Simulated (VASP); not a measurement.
# Al3Ni2 in VASP: further runs

Al3Ni2 is run at these levels: PBEsol; tasks: single point.

Everything below comes from runs of VASP 6.6.1. Logs are shortened: lines on timing, memory, paths and dates and some standing lists are left out, and cuts for length are marked.

### 1 The cell of the first run

The cell holds a slab with vacuum, 15 atoms: a = 4.003 Å, b = 4.003 Å, c = 28.142 Å, α = 90.00°, β = 90.00°, γ = 120.00°.

### 2 Single point, PBEsol

Input file INCAR:

```
SYSTEM = Al3Ni2
PREC = Accurate
ENCUT = 520
EDIFF = 1E-7
ISMEAR = 0
SIGMA = 1.5
LREAL = Auto
LASPH = .True.
NELM = 80
ALGO = Normal
ISIF = 2
LWAVE = .False.
LCHARG = .False.
LDIPOL = .True.
IDIPOL = 3
DIPOL = 0.5 0.5 0.500
GGA = PS
NBANDS = 56
```

Input file KPOINTS:

```
regular mesh
0
Gamma
  9 9 1
  0 0 0
```

Input file POSCAR:

```
Al3Ni2
1.0
    4.0031396356      0.0000000000      0.0000000000
   -2.0015698178      3.4668206193      0.0000000000
    0.0000000000      0.0000000000     28.1421022229
Al Ni
9 6
Direct
    0.3333333333      0.6666666667      0.2665046108
    0.0000000000      0.0000000000      0.3273240368
    0.6666666667      0.3333333333      0.3881434629
    0.3333333333      0.6666666667      0.4391805740
    0.0000000000      0.0000000000      0.5000000000
    0.6666666667      0.3333333333      0.5608194260
    0.3333333333      0.6666666667      0.6118565371
    0.0000000000      0.0000000000      0.6726759632
    0.6666666667      0.3333333333      0.7334953892
    0.6666666667      0.3333333333      0.3021874401
    0.3333333333      0.6666666667      0.3524606335
    0.6666666667      0.3333333333      0.4748634033
    0.3333333333      0.6666666667      0.5251365967
    0.6666666667      0.3333333333      0.6475393665
    0.3333333333      0.6666666667      0.6978125599
```

Potentials or basis: VASP PAW PBE potentials, release 64 (Al, Ni).

Command:

```console
cat potpaw_PBE.64/Al/POTCAR potpaw_PBE.64/Ni/POTCAR > POTCAR
mpirun -np 1 vasp_std > vasp.out
```

OUTCAR:

```text
SYSTEM = Al3Ni2
   PREC = Accurate
   ENCUT = 520
   EDIFF = 1E-7
   ISMEAR = 0
   LREAL = Auto
   LASPH = .True.
   NELM = 80
   ISIF = 2
   GGA = PS

 ion  position               nearest neighbor table
   1  0.333  0.667  0.267-  11 2.42  10 2.52  10 2.52  10 2.52   2 2.88   2 2.88   2 2.88
   2  0.000  0.000  0.327-  10 2.42  11 2.42  11 2.42  10 2.42  10 2.42  11 2.42   1 2.88   1 2.88
                             1 2.88   3 2.88   3 2.88   3 2.88
   3  0.667  0.333  0.388-  10 2.42  12 2.44  11 2.52  11 2.52  11 2.52   4 2.72   4 2.72   4 2.72
                             2 2.88   2 2.88   2 2.88
   4  0.333  0.667  0.439-  13 2.42  11 2.44  12 2.52  12 2.52  12 2.52   3 2.72   3 2.72   3 2.72
                             5 2.88   5 2.88   5 2.88
   5  0.000  0.000  0.500-  12 2.42  13 2.42  13 2.42  12 2.42  12 2.42  13 2.42   4 2.88   6 2.88
                             4 2.88   6 2.88   4 2.88   6 2.88
   6  0.667  0.333  0.561-  12 2.42  14 2.44  13 2.52  13 2.52  13 2.52   7 2.72   7 2.72   7 2.72
                             5 2.88   5 2.88   5 2.88
   7  0.333  0.667  0.612-  15 2.42  13 2.44  14 2.52  14 2.52  14 2.52   6 2.72   6 2.72   6 2.72
                             8 2.88   8 2.88   8 2.88
   8  0.000  0.000  0.673-  14 2.42  15 2.42  15 2.42  14 2.42  14 2.42  15 2.42   9 2.88   9 2.88
                             9 2.88   7 2.88   7 2.88   7 2.88
   9  0.667  0.333  0.733-  14 2.42  15 2.52  15 2.52  15 2.52   8 2.88   8 2.88   8 2.88
  10  0.667  0.333  0.302-   2 2.42   2 2.42   2 2.42   3 2.42   1 2.52   1 2.52   1 2.52  11 2.71
                            11 2.71  11 2.71
  11  0.333  0.667  0.352-   2 2.42   2 2.42   2 2.42   1 2.42   4 2.44   3 2.52   3 2.52   3 2.52
                            10 2.71  10 2.71  10 2.71
  12  0.667  0.333  0.475-   5 2.42   5 2.42   5 2.42   6 2.42   3 2.44   4 2.52   4 2.52   4 2.52
                            13 2.71  13 2.71  13 2.71
  13  0.333  0.667  0.525-   5 2.42   5 2.42   5 2.42   4 2.42   7 2.44   6 2.52   6 2.52   6 2.52
                            12 2.71  12 2.71  12 2.71
  14  0.667  0.333  0.648-   8 2.42   8 2.42   8 2.42   9 2.42   6 2.44   7 2.52   7 2.52   7 2.52
                            15 2.71  15 2.71  15 2.71
  15  0.333  0.667  0.698-   8 2.42   8 2.42   8 2.42   7 2.42   9 2.52   9 2.52   9 2.52  14 2.71
                            14 2.71  14 2.71

  LATTYP: Found a hexagonal cell.
 ALAT       =     4.0031396356
 C/A-ratio  =     7.0300076402

  Lattice vectors:

 A1 = (   4.0031396356,   0.0000000000,   0.0000000000)
 A2 = (  -2.0015698178,   3.4668206193,   0.0000000000)
 A3 = (   0.0000000000,   0.0000000000,  28.1421022229)

Analysis of symmetry for initial positions (statically):
=====================================================================
 Subroutine PRICEL returns:
 Original cell was already a primitive cell.

 Routine SETGRP: Setting up the symmetry group for a
 hexagonal supercell.

 Subroutine GETGRP returns: Found 12 space group operations
 (whereof 12 operations were pure point group operations)
 out of a pool of 24 trial point group operations.

The static configuration has the point symmetry D_3d.

Analysis of symmetry for dynamics (positions and initial velocities):
=====================================================================
 Subroutine PRICEL returns:
 Original cell was already a primitive cell.

 Routine SETGRP: Setting up the symmetry group for a
 hexagonal supercell.

 Subroutine GETGRP returns: Found 12 space group operations
 (whereof 12 operations were pure point group operations)
 out of a pool of 24 trial point group operations.

The dynamic configuration has the point symmetry D_3d.

 Subroutine INISYM returns: Found 12 space group operations
 (whereof 12 operations are pure point group operations),
 and found     1 'primitive' translations

----------------------------------------------------------------------------------------

                                     Primitive cell

  volume of cell :     390.5608

  direct lattice vectors                    reciprocal lattice vectors
     4.003139636  0.000000000  0.000000000     0.249803927  0.144224364  0.000000000
    -2.001569818  3.466820619  0.000000000     0.000000000  0.288448729  0.000000000
     0.000000000  0.000000000 28.142102223     0.000000000  0.000000000  0.035533948
[... 67 lines left out ...]
  0.000000  0.000000  0.000000      1.000000
  0.111111  0.000000  0.000000      6.000000
  0.222222 -0.000000  0.000000      6.000000
  0.333333 -0.000000  0.000000      6.000000
  0.444444 -0.000000  0.000000      6.000000
  0.111111  0.111111  0.000000      6.000000
  0.222222  0.111111  0.000000     12.000000
  0.333333  0.111111  0.000000     12.000000
  0.444444  0.111111  0.000000      6.000000
  0.222222  0.222222  0.000000      6.000000
  0.333333  0.222222  0.000000     12.000000
  0.333333  0.333333  0.000000      2.000000
   k-points           NKPTS =     12   k-points in BZ     NKDIM =     12   number of bands    NBANDS=     56
   number of dos      NEDOS =    301   number of ions     NIONS =     15
   total plane-waves  NPLWV = 189000
   dimension x,y,z NGX =    30 NGY =   30 NGZ =  210
   dimension x,y,z NGXF=    60 NGYF=   60 NGZF=  420
   ions per type =               9   6
   NGX,Y,Z   is equivalent  to a cutoff of  12.46, 12.46, 12.41 a.u.
   NGXF,Y,Z  is equivalent  to a cutoff of  24.92, 24.92, 24.81 a.u.
 SYSTEM =  Al3Ni2
   PREC   = accura    normal or accurate (medium, high low for compatibility)
   ISTART =      0    job   : 0-new  1-cont  2-samecut
   ICHARG =      2    charge: 1-file 2-atom 10-const
   ISPIN  =      1    spin polarized calculation?
   LNONCOLLINEAR =      F non collinear calculations
   LSORBIT =      F    spin-orbit coupling
   LASPH  =      T    aspherical Exc in radial PAW
   ENCUT  =  520.0 eV  38.22 Ry    6.18 a.u.   7.44  7.44 52.33*2*pi/ulx,y,z
   NELM   =     80;   NELMIN=  2; NELMDL= -5     # of ELM steps
   EDIFF  = 0.1E-06   stopping-criterion for ELM
   LREAL  =      T    real-space projection
   EDIFFG = 0.1E-05   stopping-criterion for IOM
   NSW    =      0    number of steps for IOM
   IBRION =     -1    ionic relax: 0-MD 1-quasi-New 2-CG
   NFREE  =      0    steps in history (QN), initial steepest desc. (CG)
   ISIF   =      2    stress and relaxation
   ISYM   =      2    0-nonsym 1-usesym 2-fastsym
   POTIM  = 0.5000    time-step for ionic-motion
   TEBEG  =    0.0;   TEEND  =   0.0 temperature during run
   PSTRESS=    0.0 pullay stress
   NELECT =      87.0000    total number of electrons
   NUPDOWN=      -1.0000    fix difference up-down
   EMIN   =  10.00;   EMAX   =-10.00  energy-range for DOS
   EFERMI =   0.00;   METHOD = LEGACY
   ISMEAR =     0;   SIGMA  =   1.50  broadening in eV -4-tet -1-fermi 0-gaus
   EFERMI_NEDOS =   21; number of points for ismear=-14 and -15
   IALGO  =     38    algorithm
   IMIX   =      4    mixing-type and parameters
     AMIX     =   0.40;   BMIX     =  1.00
     AMIX_MAG =   1.60;   BMIX_MAG =  1.00
  volume/ion in A,a.u.               =      26.04       175.71
  Fermi-wavevector in a.u.,A,eV,Ry     =   0.992396  1.875357 13.399697  0.984850
  Thomas-Fermi vector in A             =   2.124205
   LORBIT       =      0    0 simple, 1 ext, 2 COOP (PROOUT), +10 PAW based schemes
   GGA     = PS    functional components
   LHFCALC =     F    Hartree Fock is set to
   AEXX    =    0.0000 exact exchange contribution
   IVDW    =     0    specifies the selected vdW correction
   LEPSILON=     F    determine dielectric tensor
   LRPA    =     F    only Hartree local field effects (RPA)
 non-spin polarized calculation
 Gauss-broadening in eV      SIGMA  =   1.50
  energy-cutoff  :      520.00
  volume of cell :      390.56
 maximum number of plane-waves:     10577
 NGX is ok and might be reduce to    30

 number of electron      86.9999974 magnetization

 dipolmoment           0.000000      0.000000     -0.000000 electrons x Angstroem

 Free energy of the ion-electron system (eV)
  ---------------------------------------------------
  ext. energy  EPLUGINS =         0.00000000
  ---------------------------------------------------
  free energy    TOTEN  =       -83.03970681 eV

  energy without entropy =      -75.45686821  energy(sigma->0) =      -79.24828751

 E-fermi :   2.4463     XC(G=0):  -6.6286

 val. band max:        2.3699214727   @ k =   0.3333   0.2222   0.0000
 cond. band min:       2.5045297001   @ k =   0.1111   0.1111   0.0000
 fundamental gap:      0.1346082275
 Fermi energy:         2.4463259787

 k-point     1 :       0.0000    0.0000    0.0000
  band No.  band energies     occupation
      1      -8.2308      2.00000
      2      -7.7886      2.00000
      3      -7.3080      2.00000
      4      -5.6899      2.00000
      5      -4.5578      2.00000
      6      -3.4199      2.00000
[... 685 lines left out ...]
     54       6.3127      0.00027
     55       7.2510      0.00001
 [bands above 55 left out]

------------------------ aborting loop because EDIFF is reached ----------------------------------------

 vacuum level on the upper side and lower side of the slab       (xc-potential included)        -0.129        -0.129

  FORCE on cell =-STRESS in cart. coord.  units (eV):
  Direction    XX          YY          ZZ          XY          YZ          ZX
  --------------------------------------------------------------------------------------
  -------------------------------------------------------------------------------------
  Total        1.3201854      1.3201854      2.5862566      0.0000000      0.0000000     -0.0000000
  in kB        5.4157283      5.4157283     10.6094667      0.0000000      0.0000000     -0.0000000
  external PRESSURE =       7.1469744 kB  Pullay stress =       0.0000000 kB

 VOLUME and BASIS-vectors are now :
 -----------------------------------------------------------------------------
  energy-cutoff  :      520.00
  volume of cell :      390.56
      direct lattice vectors                 reciprocal lattice vectors
     4.003139636  0.000000000  0.000000000     0.249803927  0.144224364  0.000000000
    -2.001569818  3.466820619  0.000000000     0.000000000  0.288448729  0.000000000
     0.000000000  0.000000000 28.142102223     0.000000000  0.000000000  0.035533948

 POSITION                                       TOTAL-FORCE (eV/Angst)
 -----------------------------------------------------------------------------------
     -0.00000      2.31121      7.50000        -0.000000     -0.000000     -0.058898
      0.00000      0.00000      9.21159        -0.000000      0.000000     -0.193508
      2.00157      1.15561     10.92317        -0.000000      0.000000     -0.023636
     -0.00000      2.31121     12.35946        -0.000000      0.000000     -0.060088
      0.00000      0.00000     14.07105         0.000000      0.000000      0.000000
      2.00157      1.15561     15.78264         0.000000     -0.000000      0.060088
     -0.00000      2.31121     17.21893         0.000000     -0.000000      0.023636
      0.00000      0.00000     18.93052         0.000000     -0.000000      0.193508
      2.00157      1.15561     20.64210        -0.000000      0.000000      0.058898
      2.00157      1.15561      8.50419        -0.000000      0.000000     -0.166450
     -0.00000      2.31121      9.91898        -0.000000     -0.000000      0.286357
      2.00157      1.15561     13.36365         0.000000     -0.000000     -0.079406
     -0.00000      2.31121     14.77845        -0.000000      0.000000      0.079406
      2.00157      1.15561     18.22312         0.000000      0.000000     -0.286357
     -0.00000      2.31121     19.63791         0.000000      0.000000      0.166450
 -----------------------------------------------------------------------------------
    total drift:                                0.000000      0.000000     -0.000000

  FREE ENERGIE OF THE ION-ELECTRON SYSTEM (eV)
  ---------------------------------------------------
  free  energy   TOTEN  =       -83.0397068145 eV

  energy  without entropy=      -75.4568682121  energy(sigma->0) =      -79.24828751

 vacuum level on the upper side and lower side of the slab         6.757         6.757
```

Run time: 9 min. Hardware: 1 thread of Intel Xeon 6975P-C (Granite Rapids), shared host; peak memory 0.5 GiB.

What came out:

```
Free energy            : -83.0397 eV
Largest force          : 0.286 eV/Å
Band gap on the k mesh : zero (an odd number of electrons rules out a gap without spin polarisation)
```

Forces on the atoms (eV/Å):
```
Al   0.000  0.000 -0.059
Al   0.000  0.000 -0.194
Al   0.000  0.000 -0.024
Al   0.000  0.000 -0.060
Al   0.000  0.000  0.000
Al   0.000  0.000  0.060
Al   0.000  0.000  0.024
Al   0.000  0.000  0.194
Al   0.000  0.000  0.059
Ni   0.000  0.000 -0.166
Ni   0.000  0.000  0.286
Ni   0.000  0.000 -0.079
Ni   0.000  0.000  0.079
Ni   0.000  0.000 -0.286
Ni   0.000  0.000  0.166
```

Levels at points of the mesh, in eV from the Fermi level:
```tsv
k point	band 43	band 44	band 45	band 46	band 47	band 48
(0.00, 0.00, 0.00)	1.68	2.47	2.47	2.51	2.92	2.92
```

Caveat: so wide a smearing shifts energies and pressures; the PAW data sets were made with another functional, which shifts forces and pressure a little. Spin polarisation is off, so any magnetic state and its effect on volume and gap are missing.

(Continued in part 2 of 2.)

The gap in the log of VASP goes by the Fermi energy; the results here count the filled bands.